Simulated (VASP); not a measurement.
Input of a VASP 6.6.1 run:

File INCAR:

```
SYSTEM = MnO2
PREC     = Accurate       ! precision mode
ENCUT    = 520            ! plane-wave cutoff, eV
EDIFF    = 1E-7           ! SCF threshold, eV
ISMEAR   = -1             ! smearing method
SIGMA    = 0.05           ! smearing width, eV
LREAL    = .FALSE.        ! projectors in reciprocal space
LASPH    = .TRUE.         ! aspherical terms in the spheres
NELM     = 150            ! most SCF steps
ALGO     = Normal         ! electronic algorithm
ISIF     = 2              ! what is computed and relaxed
LWAVE    = .FALSE.        ! write WAVECAR
LCHARG   = .TRUE.         ! write CHGCAR
ISPIN    = 2              ! spin polarisation
MAGMOM   = 4 4 0 0 0 0    ! initial moments
LORBIT   = 11             ! projections on sites
LMAXMIX  = 4              ! l up to which the mixer works
LDAU     = .TRUE.         ! DFT+U
LDAUTYPE = 2            
LDAUL    = 2 -1           ! shell
LDAUU    = 8 0            ! U, eV
LDAUJ    = 0 0          
LDAUPRINT= 1            
GGA      = PS             ! functional
LELF     = .TRUE.         ! ELF
LVHAR    = .TRUE.       
NBANDS   = 38             ! bands
```

The input KPOINTS:

```
regular mesh
0
G
  6 6 9
  0 0 0
```

POSCAR

```
MnO2
1.0
    4.5195122964      0.0000000000      0.0000000000
    0.0000000000      4.5195122964      0.0000000000
    0.0000000000      0.0000000000      3.0955052966
Mn O
2 4
Direct
    0.5000000000      0.5000000000      0.5000000000
    0.0000000000      0.0000000000      0.0000000000
    0.8058179441      0.1941820559      0.5000000000
    0.6941820559      0.6941820559      0.0000000000
    0.1941820559      0.8058179441      0.5000000000
    0.3058179441      0.3058179441      0.0000000000
```

Potentials or basis: VASP PAW PBE potentials, release 64 (Mn_pv, O).

The run is started by

```sh
$ cat potpaw_PBE.64/Mn_pv/POTCAR potpaw_PBE.64/O/POTCAR > POTCAR
$ mpirun -np 1 vasp_std > vasp.out
```

What does it give for the largest force?

0.020 eV/Å.

Estimate the net moment.

6.00 μB per cell.

Stress tensor (GPa, compression positive):
```
-2.02  0.00  0.00
 0.00 -2.02  0.00
 0.00  0.00 -3.75
```

Caveat: the PAW data sets were made with another functional, which shifts forces and pressure a little; the run started ferromagnetic, and an antiferromagnetic order may lie lower in energy. The state reached can hang on the start; a lower one may exist.

Time and hardware: the PBEsol+U single point behind this (6 atoms in its input) needed 4.4 min of wall time on one MPI rank of AMD EPYC 7R13. The host was shared, so the time is rough.
